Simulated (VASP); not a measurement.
# Co (P6_3/mmc) in VASP: single point with PBE

Aim: the single point of Co with PBE.

Program: VASP 6.6.1. These are calculated values, not measurements. Logs are shortened: lines on timing, memory, paths and dates and some standing lists are left out, and cuts for length are marked.

## 1. The cell of the first run

Symmetry: P6_3/mmc, No. 194, hexagonal system. The conventional cell has a = 2.505 Å, b = 2.505 Å, c = 4.066 Å, α = 90.00°, β = 90.00°, γ = 120.00°. Within 3.3 Å of Co (site symmetry -6m2) lie 12 Co at 2.49 to 2.50 Å.

## 2. Single point, PBE, non-collinear spin, typed start

File INCAR:

```
PREC = Accurate
ENCUT = 600
EDIFF = 1E-6
ISMEAR = 0
SIGMA = 0.1
LREAL = F
LASPH = T
NELM = 200
ALGO = Normal
ISIF = 2
LWAVE = F
LCHARG = F
LNONCOLLINEAR = T
MAGMOM = 1.761 0 0.373 -1.761 0 0.373
LORBIT = 11
LMAXMIX = 4
GGA = PE
NBANDS = 30
GGA_COMPAT = F
```

File KPOINTS:

```
regular mesh
0
Gamma
  4 4 2
```

File POSCAR:

```
Co
1.0
    2.5049787180      0.0000000000      0.0000000000
   -1.2524893590      2.1693752054      0.0000000000
    0.0000000000      0.0000000000      4.0657193472
Co
2
Direct
    0.3333333330      0.6666666670      0.2500000000
    0.6666666670      0.3333333330      0.7500000000
```

Potentials or basis: VASP PAW PBE potentials, release 64 (Co).

Run with:

```bash
$ cat potpaw_PBE.64/Co/POTCAR > POTCAR
$ mpirun -np 1 vasp_ncl > vasp.out
```

OUTCAR:

```text
PREC = Accurate
   ENCUT = 600
   EDIFF = 1E-6
   ISMEAR = 0
   LREAL = F
   LASPH = T
   NELM = 200
   ISIF = 2
   LNONCOLLINEAR = T
   LORBIT = 11
   GGA = PE

 ion  position               nearest neighbor table
   1  0.333  0.667  0.250-   2 2.49   2 2.49   2 2.49   2 2.49   2 2.49   2 2.49
   2  0.667  0.333  0.750-   1 2.49   1 2.49   1 2.49   1 2.49   1 2.49   1 2.49

  LATTYP: Found a hexagonal cell.
 ALAT       =     2.5049787180
 C/A-ratio  =     1.6230554447

  Lattice vectors:

 A1 = (   2.5049787180,   0.0000000000,   0.0000000000)
 A2 = (  -1.2524893590,   2.1693752054,   0.0000000000)
 A3 = (   0.0000000000,   0.0000000000,   4.0657193472)

Analysis of symmetry for initial positions (statically):
=====================================================================
 Subroutine PRICEL returns:
 Original cell was already a primitive cell.

 Routine SETGRP: Setting up the symmetry group for a
 hexagonal supercell.

 Subroutine GETGRP returns: Found 24 space group operations
 (whereof 12 operations were pure point group operations)
 out of a pool of 24 trial point group operations.

The static configuration has the point symmetry D_3d.
 The point group associated with its full space group is D_6h.

Analysis of symmetry for dynamics (positions and initial velocities):
=====================================================================
 Subroutine PRICEL returns:
 Original cell was already a primitive cell.

 Routine SETGRP: Setting up the symmetry group for a
 hexagonal supercell.

 Subroutine GETGRP returns: Found 24 space group operations
 (whereof 12 operations were pure point group operations)
 out of a pool of 24 trial point group operations.

The dynamic configuration has the point symmetry D_3d.
 The point group associated with its full space group is D_6h.

Analysis of structural, dynamic, and magnetic symmetry:
=====================================================================
 Subroutine PRICEL returns:
 Original cell was already a primitive cell.

 Routine SETGRP: Setting up the symmetry group for a
 hexagonal supercell.

 Subroutine GETGRP returns: Found  2 space group operations
 (whereof  1 operations were pure point group operations)
 out of a pool of 24 trial point group operations.

The overall configuration has the point symmetry C_1 .
 The point group associated with its full space group is C_2 .

 Subroutine INISYM returns: Found  2 space group operations
 (whereof  1 operations are pure point group operations),
 and found     1 'primitive' translations

----------------------------------------------------------------------------------------

                                     Primitive cell

  volume of cell :      22.0941

  direct lattice vectors                    reciprocal lattice vectors
     2.504978718  0.000000000  0.000000000     0.399204988  0.230481108  0.000000000
    -1.252489359  2.169375205  0.000000000     0.000000000  0.460962215  0.000000000
     0.000000000  0.000000000  4.065719347     0.000000000  0.000000000  0.245958935

  length of vectors
     2.504978718  2.504978718  4.065719347     0.460962215  0.460962215  0.245958935

  position of ions in fractional coordinates (direct lattice)
     0.333333333  0.666666667  0.250000000
     0.666666667  0.333333333  0.750000000

  ion indices of the primitive-cell ions
   primitive index   ion index
                 1           1
                 2           2

----------------------------------------------------------------------------------------

 KPOINTS: regular mesh

Automatic generation of k-mesh.
 Grid dimensions read from file:
 generate k-points for:    4    4    2

 Generating k-lattice:

  Cartesian coordinates                     Fractional coordinates (reciprocal lattice)
     0.099801247  0.057620277  0.000000000     0.250000000  0.000000000  0.000000000
     0.000000000  0.115240554  0.000000000     0.000000000  0.250000000  0.000000000
     0.000000000  0.000000000  0.122979467     0.000000000  0.000000000  0.500000000

  Length of vectors
     0.115240554  0.115240554  0.122979467

  Shift w.r.t. Gamma in fractional coordinates (k-lattice)
     0.000000000  0.000000000  0.000000000

 Subroutine IBZKPT returns following result:
 ===========================================

 Found     20 irreducible k-points:

 Following reciprocal coordinates:
            Coordinates               Weight
  0.000000  0.000000  0.000000      1.000000
  0.250000  0.000000  0.000000      2.000000
  0.000000  0.250000  0.000000      2.000000
 -0.250000  0.250000  0.000000      2.000000
  0.500000  0.000000  0.000000      1.000000
  0.000000  0.500000  0.000000      1.000000
[... 12 lines left out ...]
 -0.250000  0.500000  0.500000      2.000000
  0.500000  0.250000  0.500000      2.000000
   k-points           NKPTS =     20   k-points in BZ     NKDIM =     20   number of bands    NBANDS=     30
   number of dos      NEDOS =    301   number of ions     NIONS =      2
   total plane-waves  NPLWV =  12800
   dimension x,y,z NGX =    20 NGY =   20 NGZ =   32
   dimension x,y,z NGXF=    40 NGYF=   40 NGZF=   64
   ions per type =               2
   NGX,Y,Z   is equivalent  to a cutoff of  13.27, 13.27, 13.08 a.u.
   NGXF,Y,Z  is equivalent  to a cutoff of  26.55, 26.55, 26.17 a.u.
 SYSTEM =  unknown system
   PREC   = accura    normal or accurate (medium, high low for compatibility)
   ISTART =      0    job   : 0-new  1-cont  2-samecut
   ICHARG =      2    charge: 1-file 2-atom 10-const
   ISPIN  =      1    spin polarized calculation?
   LNONCOLLINEAR =      T non collinear calculations
   LSORBIT =      F    spin-orbit coupling
   LASPH  =      T    aspherical Exc in radial PAW
   ENCUT  =  600.0 eV  44.10 Ry    6.64 a.u.   5.00  5.00  8.12*2*pi/ulx,y,z
   NELM   =    200;   NELMIN=  2; NELMDL= -5     # of ELM steps
   EDIFF  = 0.1E-05   stopping-criterion for ELM
   LREAL  =      F    real-space projection
   EDIFFG = 0.1E-04   stopping-criterion for IOM
   NSW    =      0    number of steps for IOM
   IBRION =     -1    ionic relax: 0-MD 1-quasi-New 2-CG
   NFREE  =      0    steps in history (QN), initial steepest desc. (CG)
   ISIF   =      2    stress and relaxation
   ISYM   =      2    0-nonsym 1-usesym 2-fastsym
   POTIM  = 0.5000    time-step for ionic-motion
   TEBEG  =    0.0;   TEEND  =   0.0 temperature during run
   PSTRESS=    0.0 pullay stress
   NELECT =      18.0000    total number of electrons
   NUPDOWN=      -1.0000    fix difference up-down
   EMIN   =  10.00;   EMAX   =-10.00  energy-range for DOS
   EFERMI =   0.00;   METHOD = LEGACY
   ISMEAR =     0;   SIGMA  =   0.10  broadening in eV -4-tet -1-fermi 0-gaus
   EFERMI_NEDOS =   21; number of points for ismear=-14 and -15
   IALGO  =     38    algorithm
   IMIX   =      4    mixing-type and parameters
     AMIX     =   0.40;   BMIX     =  1.00
     AMIX_MAG =   1.60;   BMIX_MAG =  1.00
  volume/ion in A,a.u.               =      11.05        74.55
  Fermi-wavevector in a.u.,A,eV,Ry     =   1.528998  2.889388 31.808181  2.337835
  Thomas-Fermi vector in A             =   2.636680
   LORBIT       =     11    0 simple, 1 ext, 2 COOP (PROOUT), +10 PAW based schemes
   GGA     = PE    functional components
   LHFCALC =     F    Hartree Fock is set to
   AEXX    =    0.0000 exact exchange contribution
   IVDW    =     0    specifies the selected vdW correction
   LEPSILON=     F    determine dielectric tensor
   LRPA    =     F    only Hartree local field effects (RPA)
 Gauss-broadening in eV      SIGMA  =   0.10
  energy-cutoff  :      600.00
  volume of cell :       22.09
 maximum number of plane-waves:      1498
   NGX =  9   NGY =  9   NGZ = 17

 number of electron      17.9999997 magnetization      -0.0000000     -0.0000000     -0.1827079

 number of electron      17.9999997 magnetization       0.0000000     -0.0000000     -0.0533638

 number of electron      17.9999997 magnetization       0.0000000     -0.0000000      0.0211176

 number of electron      17.9999997 magnetization       0.0000000      0.0000000      0.0021954

 Free energy of the ion-electron system (eV)
  ---------------------------------------------------
  ext. energy  EPLUGINS =         0.00000000
  ---------------------------------------------------
  free energy    TOTEN  =       -13.71594738 eV

  energy without entropy =      -13.69185030  energy(sigma->0) =      -13.70389884

 E-fermi :  10.0283     XC(G=0): -13.3121

 val. band max:        9.9892773165   @ k =   0.0000   0.0000   0.0000
 cond. band min:      10.0436333399   @ k =   0.2500   0.2500   0.0000
 fundamental gap:      0.0543560234
 Fermi energy:        10.0282974883

 k-point     1 :       0.0000    0.0000    0.0000
  band No.  band energies     occupation
      1       1.1860      1.00000
      2       1.1863      1.00000
      3       5.3930      1.00000
      4       5.3936      1.00000
      5       8.1278      1.00000
      6       8.1292      1.00000
[... 22 lines left out ...]
     29      34.4345      0.00000
     30      34.4345      0.00000

 k-point     2 :       0.2500    0.0000    0.0000
  band No.  band energies     occupation
      1       3.1996      1.00000
      2       3.2000      1.00000
      3       6.2746      1.00000
      4       6.2754      1.00000
      5       7.0755      1.00000
      6       7.0772      1.00000
[... 22 lines left out ...]
     29      27.8877      0.00000
     30      27.8883      0.00000

 k-point     3 :       0.0000    0.2500    0.0000
  band No.  band energies     occupation
      1       3.1996      1.00000
      2       3.2000      1.00000
      3       6.2746      1.00000
      4       6.2754      1.00000
      5       7.0755      1.00000
      6       7.0772      1.00000
[... 22 lines left out ...]
     29      27.8877      0.00000
     30      27.8883      0.00000

 k-point     4 :      -0.2500    0.2500    0.0000
  band No.  band energies     occupation
      1       3.1996      1.00000
      2       3.2000      1.00000
      3       6.2746      1.00000
      4       6.2754      1.00000
      5       7.0755      1.00000
      6       7.0772      1.00000
[... 22 lines left out ...]
     29      27.8877      0.00000
     30      27.8883      0.00000

 k-point     5 :       0.5000    0.0000    0.0000
  band No.  band energies     occupation
      1       5.7660      1.00000
      2       5.7666      1.00000
      3       5.9037      1.00000
      4       5.9042      1.00000
      5       6.1838      1.00000
      6       6.1856      1.00000
[... 22 lines left out ...]
     29      22.7518      0.00000
     30      22.7529      0.00000
[... 394 lines left out ...]
     29      28.2531      0.00000
     30      28.2534      0.00000

 k-point    18 :       0.2500    0.2500    0.5000
  band No.  band energies     occupation
      1       6.1783      1.00000
      2       6.1783      1.00000
      3       6.1797      1.00000
      4       6.1797      1.00000
      5       7.3110      1.00000
      6       7.3110      1.00000
[... 22 lines left out ...]
     29      21.5546      0.00000
     30      21.5546      0.00000

 k-point    19 :      -0.2500    0.5000    0.5000
  band No.  band energies     occupation
      1       6.1783      1.00000
      2       6.1783      1.00000
      3       6.1797      1.00000
      4       6.1797      1.00000
      5       7.3110      1.00000
      6       7.3110      1.00000
[... 22 lines left out ...]
     29      21.5546      0.00000
     30      21.5546      0.00000

 k-point    20 :       0.5000    0.2500    0.5000
  band No.  band energies     occupation
      1       6.1783      1.00000
      2       6.1783      1.00000
      3       6.1797      1.00000
      4       6.1797      1.00000
      5       7.3110      1.00000
      6       7.3110      1.00000
[... 22 lines left out ...]
     29      21.5546      0.00000
     30      21.5546      0.00000

------------------------ aborting loop because EDIFF is reached ----------------------------------------

  FORCE on cell =-STRESS in cart. coord.  units (eV):
  Direction    XX          YY          ZZ          XY          YZ          ZX
  --------------------------------------------------------------------------------------
  -------------------------------------------------------------------------------------
  Total       -2.7163242     -2.7163252     -1.5978792     -0.0000107      0.0000000      0.0000000
  in kB     -196.9772550   -196.9773278   -115.8719764     -0.0007792      0.0000000      0.0000000
  external PRESSURE =    -169.9421864 kB  Pullay stress =       0.0000000 kB

 VOLUME and BASIS-vectors are now :
 -----------------------------------------------------------------------------
  energy-cutoff  :      600.00
  volume of cell :       22.09
      direct lattice vectors                 reciprocal lattice vectors
     2.504978718  0.000000000  0.000000000     0.399204988  0.230481108  0.000000000
    -1.252489359  2.169375205  0.000000000     0.000000000  0.460962215  0.000000000
     0.000000000  0.000000000  4.065719347     0.000000000  0.000000000  0.245958935

 POSITION                                       TOTAL-FORCE (eV/Angst)
 -----------------------------------------------------------------------------------
     -0.00000      1.44625      1.01643        -0.000003     -0.000008      0.000000
      1.25249      0.72313      3.04929         0.000003      0.000008      0.000000
 -----------------------------------------------------------------------------------
    total drift:                               -0.000000      0.000000     -0.000003

  FREE ENERGIE OF THE ION-ELECTRON SYSTEM (eV)
  ---------------------------------------------------
  free  energy   TOTEN  =       -13.7159473763 eV

  energy  without entropy=      -13.6918503013  energy(sigma->0) =      -13.70389884

 total charge

# of ion       s       p       d       tot
------------------------------------------
    1        0.471   0.492   7.276   8.239
    2        0.471   0.492   7.276   8.239
--------------------------------------------------
tot          0.941   0.984  14.552  16.477

 magnetization (x)

# of ion       s       p       d       tot
------------------------------------------
    1       -0.000   0.000  -0.000  -0.000
    2        0.000  -0.000   0.000   0.000
--------------------------------------------------
tot          0.000   0.000   0.000   0.000

 magnetization (y)

# of ion       s       p       d       tot
------------------------------------------
    1        0.000  -0.000   0.000   0.000
    2       -0.000   0.000  -0.000  -0.000
--------------------------------------------------
tot          0.000   0.000   0.000   0.000

 magnetization (z)

# of ion       s       p       d       tot
------------------------------------------
    1       -0.000  -0.000   0.002   0.002
    2       -0.000  -0.000   0.002   0.002
--------------------------------------------------
tot         -0.000  -0.000   0.005   0.005
```

It took 6.2 min on 1 thread of Intel Xeon 8481C, shared host; peak memory 0.2 GiB.

Results:

```
Free energy                                           : -13.7159 eV
Pressure                                              : -17.0 GPa
Band gap on the k mesh                                : zero (bands 18 and 19 overlap by 0.91 eV)
Net moment                                            : 0.00 μB per cell
Valence electrons inside the program's atomic spheres : Co 8.24
```

Moments on the atoms (μB; x, y, z):
```
Co  0.00 0.00 0.00
Co  0.00 0.00 0.00
```

Caveat: the k points lie up to 0.77 Å⁻¹ apart, too coarse for converged energies and pressures of a metal.

The gap in the log of VASP goes by the Fermi energy; the results here count the filled bands.